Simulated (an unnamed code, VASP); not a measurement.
**Two plane-wave programs on MoS2**

Contents of INCAR:

```
PREC = Accurate
ENCUT = 520
EDIFF = 1E-7
ISMEAR = 0
SIGMA = 0.05
LREAL = F
LASPH = T
NELM = 100
ALGO = Normal
ISIF = 2
LWAVE = F
LCHARG = T
GGA = PE
IVDW = 12
LELF = T
LVHAR = T
NBANDS = 35
```

KPOINTS

```
regular mesh
0
Gamma
  10 10 2
```

POSCAR

```
MoS2
1.0
   -3.1494847632      0.0000000000      0.0000000000
   -1.5747423816     -2.7275338138      0.0000000000
   -0.5249141272     -0.9091779379     13.2900638030
Mo S
2 4
Direct
    0.0000000000     -0.0196500000      0.0589500000
    0.0000000000     -0.1863166667      0.5589500000
    0.3333333333      0.1077185641      0.6768443076
    0.3333333333      0.2743852308      0.1768443076
    0.3333333333      0.0196481025      0.9410556924
    0.3333333333      0.1863147692      0.4410556924
```

Input for the unnamed code:

```yaml
crystal:
  lattice:
    - [-3.1494847632, 0.0, 0.0]
    - [-1.5747423816, -2.7275338138, 0.0]
    - [-0.5249141272, -0.9091779379, 13.290063803]
  atoms:
    - { symbol: Mo, position: [0.0, -0.01965, 0.05895] }
    - { symbol: Mo, position: [0.0, -0.1863166667, 0.55895] }
    - { symbol: S, position: [0.3333333333, 0.1077185641, 0.6768443076] }
    - { symbol: S, position: [0.3333333333, 0.2743852308, 0.1768443076] }
    - { symbol: S, position: [0.3333333333, 0.0196481025, 0.9410556924] }
    - { symbol: S, position: [0.3333333333, 0.1863147692, 0.4410556924] }
basis:
  ecutwfc: 420
kpoints:
  mp_grid: { grid: [10, 10, 2] }
hamiltonian:
  xc: pbe
  pseudopotentials: { kind: paw, paw: { folder: soft_1 } }
  dispersion: d3bj
scf:
  occupations: { method: gaussian, width: 0.05 }
output:
  forces: true
  stress: true
  eigenvalues: true
```

Alike in both runs: task single point; functional PBE; dispersion D3(BJ); k mesh 10 × 10 × 2; occupations gaussian, width 0.05 eV; no spin polarisation.

```csv
,VASP,unnamed code
version,VASP 6.6.1,unnamed code
potentials or method,"VASP PAW PBE potentials, release 64 (Mo_sv, S)","scalar-relativistic, plane waves, PAW"
plane-wave cutoff (eV),520,420
valence electrons in the cell,52,52
```

VASP gave:

- gap on the k mesh at the Fermi level (eV): 0.06
- least direct gap on the mesh (eV): 0.55
- pressure (GPa): 11.9
- traceless stress, the component that is largest in VASP (GPa): 17.08
- rms of the force components (eV/Å): 4.059

Problem. Which values does the unnamed code return?

Solution. gap on the k mesh at the Fermi level (eV): 0.06; least direct gap on the mesh (eV): 0.55; pressure (GPa): 12.2; traceless stress, the component that is largest in VASP (GPa): 17.33; rms of the force components (eV/Å): 4.121.

Atom by atom the forces differ by 0.063 eV/Å (rms over components).

Cost of the runs:

|  | unnamed code | VASP |
| --- | --- | --- |
| wall time | 21 s | not given |
| run on | 2 threads | 1 core |
| processor | Arm Neoverse V1 | Intel Xeon Platinum 8488C (Sapphire Rapids) |
| launch command | `dft run input.yaml --threads 2 --pin off --max-ram 4096MiB --backend cpu --events-out ev --progress --plain --runs-dir out` | `mpirun -np 1 vasp_std > vasp.out` |

Each time is that of a single run on a host shared with other jobs, which can slow it. A run may also have computed things that aren't shown. The unnamed code was a development build.
